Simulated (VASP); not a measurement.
Here is a VASP 6.6.1 calculation.

INCAR

```
SYSTEM = CrCuO2
ALGO = Normal ; EDIFF = 1E-6
ENCUT = 600 ; GGA = PS
GGA_COMPAT = .FALSE. ; ISIF = 2
ISMEAR = -1 ; ISPIN = 2
LASPH = .TRUE. ; LCHARG = .FALSE.
LMAXMIX = 4 ; LORBIT = 11
LREAL = .FALSE. ; LWAVE = .FALSE.
MAGMOM = 3 0 0 0 ; NBANDS = 30
NELM = 200 ; PREC = Accurate
SIGMA = 0.08
```

KPOINTS

```
k-points
0
G
  11 11 11
  0 0 0
```

Contents of POSCAR:

```
CrCuO2
1.0
    1.3200468794      0.7621294212      5.0610528099
   -1.3200468794      0.7621294212      5.0610528099
    0.0000000000     -1.5242588423      5.0610528099
Cr Cu O
1 1 2
Direct
    0.5000000000      0.5000000000      0.5000000000
    0.0000000000      0.0000000000      0.0000000000
    0.1079200000      0.1079200000      0.1079200000
    0.8920800000      0.8920800000      0.8920800000
```

Potentials or basis: VASP PAW PBE potentials, release 64 (Cr_pv, Cu, O).

Command:

```console
$ cat potpaw_PBE.64/Cr_pv/POTCAR potpaw_PBE.64/Cu/POTCAR potpaw_PBE.64/O/POTCAR > POTCAR
$ mpirun -np 1 vasp_std > vasp.out
```

Q: Estimate the net moment.

A: 2.79 μB per cell.

Q: Estimate the pressure.

A: 138.2 GPa.

Stress tensor (GPa, compression positive):
```
118.16   0.00   0.00
  0.00 118.16   0.00
  0.00   0.00 178.16
```

Caveat: the stress differs along the axes, from 118 to 178 GPa; an empty level that is flat over the whole mesh can mark a ghost state of the potentials, or a narrow d or f band; the PAW data sets were made with another functional, which shifts forces and pressure a little.

The PBEsol single point behind this (4 atoms in its input) needed 22 min (wall time) on one MPI rank of virtual AMD Turin. The machine was shared, so the time is rough.
